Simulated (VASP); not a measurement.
Input of a VASP 6.6.1 run:

File POSCAR:

```
Si
1.0
    3.8321295414      0.0000000000      0.0000000000
   -1.9160647707      3.3187215334      0.0000000000
    0.0000000000      0.0000000000      6.3412168871
Si
4
Direct
    0.3333333333      0.6666666667      0.0005609413
    0.6666666667      0.3333333333      0.5005609413
    0.3333333333      0.6666666667      0.3744390587
    0.6666666667      0.3333333333      0.8744390587
```

The input INCAR.step1:

```
ALGO = Normal ; EDIFF = 1E-5
ENCUT = 520 ; GGA = PE
ISIF = 2 ; ISMEAR = 0
LASPH = True ; LCHARG = False
LREAL = False ; LWAVE = True
NBANDS = 16 ; NELM = 60
PREC = Accurate ; SIGMA = 0.01
```

INCAR.step2

```
ALGO = Normal ; EDIFF = 1E-6
ENCUT = 520 ; GGA = PE
HFSCREEN = 0.2079 ; ISIF = 2
ISMEAR = 0 ; ISTART = 1
LASPH = True ; LCHARG = False
LHFCALC = True ; LREAL = False
LWAVE = False ; NBANDS = 16
NELM = 60 ; PREC = Accurate
PRECFOCK = Normal ; SIGMA = 0.01
```

The input KPOINTS:

```
k-points
0
Gamma
  6 6 4
```

Potentials or basis: VASP PAW PBE potentials, release 64 (Si).

The run is started by

```sh
$ cat potpaw_PBE.64/Si/POTCAR > POTCAR
$ cp INCAR.step1 INCAR
$ mpirun -np 1 vasp_std > vasp.out
$ cp INCAR.step2 INCAR
$ mpirun -np 1 vasp_std > vasp.out
```

Q: Predict the band gap on the k mesh.

A: 0.98 eV (least direct gap 1.71 eV).

Q: Estimate the largest force.

A: 0.020 eV/Å.

Q: Predict the pressure.

A: -0.5 GPa.

Stress tensor (GPa, compression positive):
```
-0.41  0.00  0.00
 0.00 -0.41  0.00
 0.00  0.00 -0.81
```

Caveat: the PAW data sets were made with another functional, which shifts forces and pressure a little. A k mesh can miss the band edges.

Timing: the HSE06 single point behind this (4 atoms in its input) took 45 min on one MPI rank of AMD EPYC 7R43 (Zen 3). The host was shared with other jobs.
